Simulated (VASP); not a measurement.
InP (zinc blende type), 2 atoms in the cell. Symmetry: Imm2, No. 44, orthorhombic system. The conventional cell has a = 4.214 Å, b = 4.214 Å, c = 5.960 Å, α = 90.00°, β = 90.00°, γ = 90.00°. Within 3.4 Å of In (site symmetry mm2) lie 4 P at 2.57 to 2.59 Å. P (site symmetry mm2) has 4 In at 2.57 to 2.59 Å within 3.4 Å. 

| Item | Value |
| --- | --- |
| Program | VASP 6.6.1 |
| Task | single point |
| Functional | PBE |
| Potentials or basis | VASP PAW PBE potentials, release 64 (In_d, P) |
| Cutoff | 520 eV |
| k mesh | 8 × 8 × 8 |
| Occupations | fermi-dirac, width 0.1 eV |
| Spin | no spin polarisation |
| Dipole correction | no |
| Further INCAR settings | ALGO = Normal; EDIFF = 1e-06; NBANDS = 16 |

Potentials or basis: VASP PAW PBE potentials, release 64 (In_d, P).

Command:

```bash
$ cat potpaw_PBE.64/In_d/POTCAR potpaw_PBE.64/P/POTCAR > POTCAR
$ mpirun -np 1 vasp_std > vasp.out
```

Hardware: 1 thread of Intel(R) Xeon(R) 6975P-C (Granite Rapids), on a shared host.

Question: How long does it take, and how much memory?

Answer: It took 24 s on 1 thread of Intel(R) Xeon(R) 6975P-C (Granite Rapids), with other jobs on the host, peak memory 0.22 GiB. Counts: scf iterations 12, k points 95.
